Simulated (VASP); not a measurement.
# Ge in VASP: a series of runs

The runs below take Ge through single point, with LDA.

Everything below comes from runs of VASP 6.6.1. Logs are shortened: lines on timing, memory, paths and dates and some standing lists are left out, and cuts for length are marked.

**1. The cell of the first run**

The cell holds a slab with vacuum, 2 atoms: a = 3.831 Å, b = 3.831 Å, c = 28.000 Å, α = 90.00°, β = 90.00°, γ = 120.00°.

**2. Single point, LDA**

INCAR

```
  ALGO = Normal
  DIPOL = 0.5 0.5 0.500
  EDIFF = 1E-6
  ENCUT = 410
  GGA = CA
  GGA_COMPAT = False
  IDIPOL = 3
  ISIF = 2
  ISMEAR = 0
  LASPH = True
  LCHARG = False
  LDIPOL = True
  LREAL = False
  LWAVE = False
  NBANDS = 21
  NELM = 120
  NELMDL = -8
  PREC = Accurate
  SIGMA = 0.1
```

KPOINTS

```
k-points
0
Gamma
  12 12 1
```

POSCAR

```
Ge
1.0
    3.8310000000      0.0000000000      0.0000000000
   -1.9155000000      3.3177433219      0.0000000000
    0.0000000000      0.0000000000     28.0000000000
Ge
2
Direct
    0.3333333333      0.6666666667      0.5025535714
    0.6666666667      0.3333333333      0.4974464286
```

Potentials or basis: VASP PAW LDA potentials, release 64 (Ge_d).

The run is started by

```bash
cat potpaw_LDA.64/Ge_d/POTCAR > POTCAR
mpirun -np 1 vasp_std > vasp.out
```

OUTCAR:

```text
EDIFF = 1E-6
   ENCUT = 410
   GGA = CA
   ISIF = 2
   ISMEAR = 0
   LASPH = True
   LREAL = False
   NELM = 120
   NELMDL = -8
   PREC = Accurate

 ion  position               nearest neighbor table
   1  0.333  0.667  0.503-   2 2.22   2 2.22   2 2.22
   2  0.667  0.333  0.497-   1 2.22   1 2.22   1 2.22

  LATTYP: Found a hexagonal cell.
 ALAT       =     3.8310000000
 C/A-ratio  =     7.3087966588

  Lattice vectors:

 A1 = (   3.8310000000,   0.0000000000,   0.0000000000)
 A2 = (  -1.9155000000,   3.3177433219,   0.0000000000)
 A3 = (   0.0000000000,   0.0000000000,  28.0000000000)

Analysis of symmetry for initial positions (statically):
=====================================================================
 Subroutine PRICEL returns:
 Original cell was already a primitive cell.

 Routine SETGRP: Setting up the symmetry group for a
 hexagonal supercell.

 Subroutine GETGRP returns: Found 12 space group operations
 (whereof 12 operations were pure point group operations)
 out of a pool of 24 trial point group operations.

The static configuration has the point symmetry D_3d.

Analysis of symmetry for dynamics (positions and initial velocities):
=====================================================================
 Subroutine PRICEL returns:
 Original cell was already a primitive cell.

 Routine SETGRP: Setting up the symmetry group for a
 hexagonal supercell.

 Subroutine GETGRP returns: Found 12 space group operations
 (whereof 12 operations were pure point group operations)
 out of a pool of 24 trial point group operations.

The dynamic configuration has the point symmetry D_3d.

 Subroutine INISYM returns: Found 12 space group operations
 (whereof 12 operations are pure point group operations),
 and found     1 'primitive' translations

----------------------------------------------------------------------------------------

                                     Primitive cell

  volume of cell :     355.8877

  direct lattice vectors                    reciprocal lattice vectors
     3.831000000  0.000000000  0.000000000     0.261028452  0.150704847  0.000000000
    -1.915500000  3.317743322  0.000000000     0.000000000  0.301409694  0.000000000
     0.000000000  0.000000000 28.000000000     0.000000000  0.000000000  0.035714286

  length of vectors
     3.831000000  3.831000000 28.000000000     0.301409694  0.301409694  0.035714286

  position of ions in fractional coordinates (direct lattice)
     0.333333333  0.666666667  0.502553571
     0.666666667  0.333333333  0.497446429

  ion indices of the primitive-cell ions
   primitive index   ion index
                 1           1
                 2           2

----------------------------------------------------------------------------------------

 KPOINTS: k-points

Automatic generation of k-mesh.
 Grid dimensions read from file:
 generate k-points for:   12   12    1

 Generating k-lattice:

  Cartesian coordinates                     Fractional coordinates (reciprocal lattice)
     0.021752371  0.012558737  0.000000000     0.083333333 -0.000000000  0.000000000
     0.000000000  0.025117475  0.000000000     0.000000000  0.083333333  0.000000000
     0.000000000  0.000000000  0.035714286     0.000000000  0.000000000  1.000000000

  Length of vectors
     0.025117475  0.025117475  0.035714286

  Shift w.r.t. Gamma in fractional coordinates (k-lattice)
     0.000000000  0.000000000  0.000000000

 Subroutine IBZKPT returns following result:
 ===========================================

 Found     19 irreducible k-points:

 Following reciprocal coordinates:
            Coordinates               Weight
  0.000000  0.000000  0.000000      1.000000
  0.083333  0.000000  0.000000      6.000000
  0.166667  0.000000  0.000000      6.000000
  0.250000  0.000000  0.000000      6.000000
  0.333333  0.000000  0.000000      6.000000
  0.416667  0.000000  0.000000      6.000000
[... 11 lines left out ...]
  0.333333  0.250000  0.000000     12.000000
  0.333333  0.333333  0.000000      2.000000
   k-points           NKPTS =     19   k-points in BZ     NKDIM =     19   number of bands    NBANDS=     21
   number of dos      NEDOS =    301   number of ions     NIONS =      2
   total plane-waves  NPLWV = 150528
   dimension x,y,z NGX =    28 NGY =   28 NGZ =  192
   dimension x,y,z NGXF=    56 NGYF=   56 NGZF=  384
   ions per type =               2
   NGX,Y,Z   is equivalent  to a cutoff of  12.15, 12.15, 11.40 a.u.
   NGXF,Y,Z  is equivalent  to a cutoff of  24.30, 24.30, 22.80 a.u.
 SYSTEM =  unknown system
   PREC   = accura    normal or accurate (medium, high low for compatibility)
   ISTART =      0    job   : 0-new  1-cont  2-samecut
   ICHARG =      2    charge: 1-file 2-atom 10-const
   ISPIN  =      1    spin polarized calculation?
   LNONCOLLINEAR =      F non collinear calculations
   LSORBIT =      F    spin-orbit coupling
   LASPH  =      T    aspherical Exc in radial PAW
   ENCUT  =  410.0 eV  30.13 Ry    5.49 a.u.   6.33  6.33 46.23*2*pi/ulx,y,z
   NELM   =    120;   NELMIN=  2; NELMDL= -8     # of ELM steps
   EDIFF  = 0.1E-05   stopping-criterion for ELM
   LREAL  =      F    real-space projection
   EDIFFG = 0.1E-04   stopping-criterion for IOM
   NSW    =      0    number of steps for IOM
   IBRION =     -1    ionic relax: 0-MD 1-quasi-New 2-CG
   NFREE  =      0    steps in history (QN), initial steepest desc. (CG)
   ISIF   =      2    stress and relaxation
   ISYM   =      2    0-nonsym 1-usesym 2-fastsym
   POTIM  = 0.5000    time-step for ionic-motion
   TEBEG  =    0.0;   TEEND  =   0.0 temperature during run
   PSTRESS=    0.0 pullay stress
   NELECT =      28.0000    total number of electrons
   NUPDOWN=      -1.0000    fix difference up-down
   EMIN   =  10.00;   EMAX   =-10.00  energy-range for DOS
   EFERMI =   0.00;   METHOD = LEGACY
   ISMEAR =     0;   SIGMA  =   0.10  broadening in eV -4-tet -1-fermi 0-gaus
   EFERMI_NEDOS =   21; number of points for ismear=-14 and -15
   IALGO  =     38    algorithm
   IMIX   =      4    mixing-type and parameters
     AMIX     =   0.40;   BMIX     =  1.00
     AMIX_MAG =   1.60;   BMIX_MAG =  1.00
  volume/ion in A,a.u.               =     177.94      1200.82
  Fermi-wavevector in a.u.,A,eV,Ry     =   0.701493  1.325629  6.695319  0.492092
  Thomas-Fermi vector in A             =   1.785934
   LORBIT       =      0    0 simple, 1 ext, 2 COOP (PROOUT), +10 PAW based schemes
   GGA     = CA    functional components
   LHFCALC =     F    Hartree Fock is set to
   AEXX    =    0.0000 exact exchange contribution
   IVDW    =     0    specifies the selected vdW correction
   LEPSILON=     F    determine dielectric tensor
   LRPA    =     F    only Hartree local field effects (RPA)
 non-spin polarized calculation
 Gauss-broadening in eV      SIGMA  =   0.10
  energy-cutoff  :      410.00
  volume of cell :      355.89
 maximum number of plane-waves:      6741
 NGX is ok and might be reduce to    28

 number of electron      28.0000002 magnetization

 dipolmoment           0.000000      0.000000      0.000000 electrons x Angstroem

 Free energy of the ion-electron system (eV)
  ---------------------------------------------------
  ext. energy  EPLUGINS =         0.00000000
  ---------------------------------------------------
  free energy    TOTEN  =        -8.79690494 eV

  energy without entropy =       -8.79533775  energy(sigma->0) =       -8.79612135

 E-fermi :  -3.3682     XC(G=0):  -1.7285

 val. band max:       -3.3682145322   @ k =   0.3333   0.3333   0.0000
 cond. band min:      -3.3682145260   @ k =   0.3333   0.3333   0.0000
 fundamental gap:      0.0000000062
 Fermi energy:        -3.3682145294

 k-point     1 :       0.0000    0.0000    0.0000
  band No.  band energies     occupation
      1     -28.7937      2.00000
      2     -28.7475      2.00000
      3     -28.7475      2.00000
      4     -28.6771      2.00000
      5     -28.6771      2.00000
      6     -28.4806      2.00000
[... 13 lines left out ...]
     20       1.2072      0.00000
     21       1.6191      0.00000

 k-point     2 :       0.0833    0.0000    0.0000
  band No.  band energies     occupation
      1     -28.7970      2.00000
      2     -28.7680      2.00000
      3     -28.7629      2.00000
      4     -28.6749      2.00000
      5     -28.6706      2.00000
      6     -28.4687      2.00000
[... 13 lines left out ...]
     20       1.3017      0.00000
     21       1.7129      0.00000

 k-point     3 :       0.1667    0.0000    0.0000
  band No.  band energies     occupation
      1     -28.8224      2.00000
      2     -28.8098      2.00000
      3     -28.7763      2.00000
      4     -28.6756      2.00000
      5     -28.6572      2.00000
      6     -28.4556      2.00000
[... 13 lines left out ...]
     20       1.5841      0.00000
     21       1.7066      0.00000

 k-point     4 :       0.2500    0.0000    0.0000
  band No.  band energies     occupation
      1     -28.8639      2.00000
      2     -28.8528      2.00000
      3     -28.7748      2.00000
      4     -28.6805      2.00000
      5     -28.6407      2.00000
      6     -28.4639      2.00000
[... 13 lines left out ...]
     20       2.4604      0.00000
     21       2.4667      0.00000

 k-point     5 :       0.3333    0.0000    0.0000
  band No.  band energies     occupation
      1     -28.9004      2.00000
      2     -28.8876      2.00000
      3     -28.7705      2.00000
      4     -28.6864      2.00000
      5     -28.6229      2.00000
      6     -28.4804      2.00000
[... 13 lines left out ...]
     20       3.1096      0.00000
     21       3.3047      0.00000
[... 262 lines left out ...]
     20       4.5382      0.00000
     21       4.8195      0.00000

 k-point    17 :       0.2500    0.2500    0.0000
  band No.  band energies     occupation
      1     -28.9871      2.00000
      2     -28.8324      2.00000
      3     -28.7857      2.00000
      4     -28.6988      2.00000
      5     -28.5914      2.00000
      6     -28.5050      2.00000
[... 13 lines left out ...]
     20       3.5981      0.00000
     21       3.7685      0.00000

 k-point    18 :       0.3333    0.2500    0.0000
  band No.  band energies     occupation
      1     -29.0053      2.00000
      2     -28.8268      2.00000
      3     -28.7890      2.00000
      4     -28.7032      2.00000
      5     -28.5716      2.00000
      6     -28.5243      2.00000
[... 13 lines left out ...]
     20       4.4050      0.00000
     21       4.4902      0.00000

 k-point    19 :       0.3333    0.3333    0.0000
  band No.  band energies     occupation
      1     -29.0143      2.00000
      2     -28.8055      2.00000
      3     -28.8055      2.00000
      4     -28.7056      2.00000
      5     -28.5477      2.00000
      6     -28.5477      2.00000
[... 13 lines left out ...]
     20       4.0977      0.00000
     21       4.0977      0.00000

------------------------ aborting loop because EDIFF is reached ----------------------------------------

 vacuum level on the upper side and lower side of the slab       (xc-potential included)        -0.007        -0.007

  FORCE on cell =-STRESS in cart. coord.  units (eV):
  Direction    XX          YY          ZZ          XY          YZ          ZX
  --------------------------------------------------------------------------------------
  -------------------------------------------------------------------------------------
  Total        4.1053522      4.1053522     -0.0516879     -0.0000000      0.0000000     -0.0000000
  in kB       18.4819605     18.4819605     -0.2326947     -0.0000000      0.0000000     -0.0000000
  external PRESSURE =      12.2437421 kB  Pullay stress =       0.0000000 kB

 VOLUME and BASIS-vectors are now :
 -----------------------------------------------------------------------------
  energy-cutoff  :      410.00
  volume of cell :      355.89
      direct lattice vectors                 reciprocal lattice vectors
     3.831000000  0.000000000  0.000000000     0.261028452  0.150704847  0.000000000
    -1.915500000  3.317743322  0.000000000     0.000000000  0.301409694  0.000000000
     0.000000000  0.000000000 28.000000000     0.000000000  0.000000000  0.035714286

 POSITION                                       TOTAL-FORCE (eV/Angst)
 -----------------------------------------------------------------------------------
     -0.00000      2.21183     14.07150        -0.000000     -0.000000      0.393438
      1.91550      1.10591     13.92850         0.000000      0.000000     -0.393438
 -----------------------------------------------------------------------------------
    total drift:                                0.000000      0.000000     -0.000000

  FREE ENERGIE OF THE ION-ELECTRON SYSTEM (eV)
  ---------------------------------------------------
  free  energy   TOTEN  =        -8.7969049427 eV

  energy  without entropy=       -8.7953377494  energy(sigma->0) =       -8.79612135

 vacuum level on the upper side and lower side of the slab         1.181         1.181
```

Wall time 4.1 min (1 thread of Intel Xeon 8481C, shared host); peak memory 0.32 GiB.

What came out:

| Quantity | Value |
| --- | --- |
| Free energy | -8.7969 eV |
| Largest force | 0.393 eV/Å |
| Band gap on the k mesh | zero (filled and empty bands touch) |

Forces on the atoms (eV/Å):
```
Ge   0.000  0.000  0.393
Ge   0.000  0.000 -0.393
```

(Part 1 of 2 ends here.)

The gap in the log of VASP goes by the Fermi energy; the results here count the filled bands.